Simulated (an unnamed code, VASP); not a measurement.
## One calculation of Te2Mo, two programs

```
Te Mo
1.0
     3.47340    0.00000    0.00000
    -1.73670    3.00806    0.00000
     0.00000    0.00000   13.75805
Te Mo
4 2
Cartesian
  0.0000 2.0054 8.5226
  1.7367 1.0027 1.6436
  0.0000 2.0054 12.1144
  1.7367 1.0027 5.2354
  0.0000 2.0054 3.4395
  1.7367 1.0027 10.3185
```

Alike in both runs: functional LDA; k mesh 6 × 6 × 2; no spin polarisation.

The unnamed code relaxed the structure, and its values are those at the end. VASP's run is a single point on that final structure, the one shown.

```csv
,VASP,unnamed code
version,VASP 6.6.1,unnamed code
potentials or method,"VASP PAW LDA potentials, release 64 (Te, Mo_sv)","PAW with the unnamed code's default frozen-core files, scalar-relativistic"
plane-wave cutoff (eV),520,420
occupations,"gaussian, width 0.01 eV",fixed
valence electrons in the cell,52,92
```

VASP gave:

* gap on the k mesh at the Fermi level (eV): 0.76
* pressure (GPa): 0.3
* rms of the force components (eV/Å): 0.028

Question: Estimate the unnamed code's values.

Answer: gap on the k mesh at the Fermi level (eV): 0.76; pressure (GPa): 0.0; rms of the force components (eV/Å): 0.000.

LDA's correlation is that of Perdew and Zunger in VASP and of Perdew and Wang (1992) in the unnamed code. VASP's potentials hold 52 valence electrons a cell and the unnamed code's 92, so a difference there can come from the potentials and not from the codes.

Neither program's run includes spin-orbit coupling.

How long it took:

|  | unnamed code | VASP |
| --- | --- | --- |
| wall time | 21 s | not given |
| run on | 2 threads | 1 core |
| processor | Arm Neoverse V1 | Intel Xeon Platinum 8488C (Sapphire Rapids) |
| launch command | `dft run input.yaml --threads 2 --pin off --max-ram 6144MiB --backend cpu --events-out ev --progress --plain --runs-dir out` | `mpirun -np 1 vasp_std > vasp.out` |

Each time is that of a single run on a shared host, so it is rough. The unnamed code's time covers its whole relaxation, of 7 steps. The unnamed code was a development build.
